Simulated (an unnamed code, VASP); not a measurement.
One calculation of Ni, two programs

INCAR

```
SYSTEM = Ni
ALGO = Normal ; EDIFF = 1E-6
EDIFFG = -0.005 ; ENCUT = 600
GGA = CA ; IBRION = 2
ISIF = 3 ; ISMEAR = -1
ISPIN = 2 ; LASPH = .TRUE.
LCHARG = .FALSE. ; LMAXMIX = 4
LORBIT = 11 ; LREAL = .FALSE.
LWAVE = .FALSE. ; MAGMOM = 1
NELM = 150 ; NSW = 60
PREC = Accurate ; SIGMA = 0.05
```

File KPOINTS:

```
k-points
0
G
  21 21 21
  0 0 0
```

Contents of POSCAR:

```
Ni
1.0
    0.0000000000      1.7124802420      1.7124802420
    1.7124802420      0.0000000000      1.7124802420
    1.7124802420      1.7124802420      0.0000000000
Ni
1
Direct
    0.0000000000      0.0000000000      0.0000000000
```

Input for the unnamed code:

```yaml
crystal:
  lattice:
    - [0.0, 1.712480242, 1.712480242]
    - [1.712480242, 0.0, 1.712480242]
    - [1.712480242, 1.712480242, 0.0]
  atoms:
    - { symbol: Ni, position: [0.0, 0.0, 0.0], spin: 1.0 }
magnetization:
  spin_polarized: true
kpoints:
  mp_grid: { grid: [21, 21, 21] }
scf:
  occupations: { method: fermi_dirac, width: 0.05 }
hamiltonian:
  xc: lda
  pseudopotentials: { kind: paw }
output:
  forces: true
  stress: true
relax:
  f_tol: 0.005
  max_steps: 40
  cell: {}
```

Alike in both runs: task relaxation of cell and atoms; functional LDA; k mesh 21 × 21 × 21; occupations fermi-dirac, width 0.05 eV; collinear spin.

|  | VASP | unnamed code |
| --- | --- | --- |
| version | VASP 6.6.1 | unnamed code |
| potentials or method | VASP PAW LDA potentials, release 64 (Ni) | PAW with the unnamed code's default frozen-core files, scalar-relativistic |
| plane-wave cutoff (eV) | 600 | 420 |
| valence electrons in the cell | 10 | 18 |

```csv
,VASP,unnamed code,unnamed code less VASP
net moment per atom (μB),0.57,0.58,+0.011
size of the moment on the site where the two differ most (μB),0.56,0.60,+0.037
relaxed volume (Å³/atom),10.02,10.03,+0.009
relaxed length of the cell vector where the two differ most in proportion (Å),2.420,2.421,+0.0007
```

LDA's correlation is that of Perdew and Zunger in VASP and of Perdew and Wang (1992) in the unnamed code. Site moments also hang on the region over which each program counts them. VASP's potentials hold 10 valence electrons a cell and the unnamed code's 18, so a difference there can come from the potentials and not from the codes.

How long it took:

- unnamed code: 29 s of wall time on 1 thread of an Arm Neoverse V1, started by `dft run input.yaml --threads 1 --pin off --max-ram 3072MiB --backend cpu --events-out ev --progress --plain --runs-dir out`.

Each run was timed once on a host shared with other jobs, which can slow it. The unnamed code's time covers its whole relaxation, of 4 steps. The unnamed code was a development build.
